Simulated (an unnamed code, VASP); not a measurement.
# Two plane-wave programs on AlN

```
Al N
1.0
    -1.63784    2.83682    0.00000
     0.00000    0.00000    4.10063
     4.91352    2.83682    0.00000
Al N
4 4
Direct
  0.44458 0.75000 0.04725
  0.00000 0.75000 0.66667
  0.00000 0.25000 0.33333
  0.50000 0.25000 0.83333
  0.50000 0.25000 0.16667
  0.00000 0.25000 0.66667
  0.00000 0.75000 0.33333
  0.50000 0.75000 0.83333
```

Alike in both runs: task single point; functional LDA; k mesh 8 × 6 × 4; occupations gaussian, width 0.05 eV; no spin polarisation.

|  | VASP | unnamed code |
| --- | --- | --- |
| version | VASP 6.6.1 | unnamed code |
| potentials or method | VASP PAW LDA potentials, release 64 (Al, N) | scalar-relativistic, plane waves, PAW |
| plane-wave cutoff (eV) | 520 | 420 |
| valence electrons in the cell | 32 | 32 |

```csv
,VASP,unnamed code,unnamed code less VASP
gap on the k mesh at the Fermi level (eV),0.97,0.94,-0.021
least direct gap on the mesh (eV),1.03,1.01,-0.022
rms of the force components (eV/Å),15.855,16.650,+0.7943
```

The unnamed code warns that its potentials were made for another functional, while VASP's fit it. LDA's correlation is that of Perdew and Zunger in VASP and of Perdew and Wang (1992) in the unnamed code. Atom by atom the forces differ by 0.799 eV/Å (rms over components).

Cost of the runs:

- unnamed code: 13 s of wall time on 2 threads of an Arm Neoverse N1, started by `dft run input.yaml --threads 2 --pin off --max-ram 4096MiB --backend cpu --events-out ev --progress --plain --runs-dir out`.

Each run was timed once on a shared host, so it is rough. A run may also have computed things that aren't shown. The unnamed code was a development build.
